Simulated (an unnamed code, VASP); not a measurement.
## Al5InAs6: VASP beside the unnamed code

```xyz
12
Lattice="3.5393 2.0434 6.7263 -3.5393 2.0434 6.7263 0.0000 -4.0869 6.7263" Properties=species:S:1:pos:R:3 pbc="T T T"
Al    2.3749   -0.0244   10.0877
Al   -1.2085   -2.0445   10.0877
Al   -1.1663    2.0689   10.0877
Al    0.0000    0.0000   20.2072
Al    0.0000    0.0000   13.4050
In    0.0000    0.0000    6.7253
As    2.4910   -0.0190    7.6042
As   -1.2619   -2.1478    7.6042
As   -1.2291    2.1667    7.6042
As    0.0000    0.0000   17.7079
As    0.0000    0.0000    4.0851
As    0.0000    0.0000   10.8919
```

Alike in both runs: functional PBE; k mesh 3 × 3 × 3; occupations gaussian, width 0.1 eV; no spin polarisation.

The unnamed code relaxed the structure, and its values are those at the end. VASP's run is a single point on that final structure, the one shown.

|  | VASP | unnamed code |
| --- | --- | --- |
| version | VASP 6.6.1 | unnamed code |
| potentials or method | VASP PAW PBE potentials, release 64 (Al, In_d, As) | scalar-relativistic, plane waves, PAW |
| plane-wave cutoff (eV) | 520 | 420 |
| valence electrons in the cell | 58 | 118 |

The unnamed code gave:

| Quantity | Value |
| --- | --- |
| gap on the k mesh at the Fermi level (eV) | 1.35 |
| least direct gap on the mesh (eV) | 1.35 |
| pressure (GPa) | 0.1 |
| rms of the force components (eV/Å) | 0.006 |

Problem. Estimate VASP's values.

Solution. gap on the k mesh at the Fermi level (eV): 1.35; least direct gap on the mesh (eV): 1.35; pressure (GPa): 0.2; rms of the force components (eV/Å): 0.006.

With one functional, cell and mesh, what is left measures potentials, basis and numerics. VASP's potentials hold 58 valence electrons a cell and the unnamed code's 118, so a difference there can come from the potentials and not from the codes.

Run times:

|  | VASP | unnamed code |
| --- | --- | --- |
| wall time | not given | 15 s |
| run on | 1 core | 4 threads |
| processor | AMD EPYC 9R45 (Zen 5) | Arm Neoverse V2 |
| launch command | `mpirun -np 1 vasp_std > vasp.out` | `dft run input.yaml --threads 4 --pin off --max-ram 8192MiB --backend cpu --events-out ev --progress --plain --runs-dir out` |

Each run was timed once on a host shared with other jobs, which can slow it. The unnamed code's time covers its whole relaxation, of 5 steps. The unnamed code was a development build.
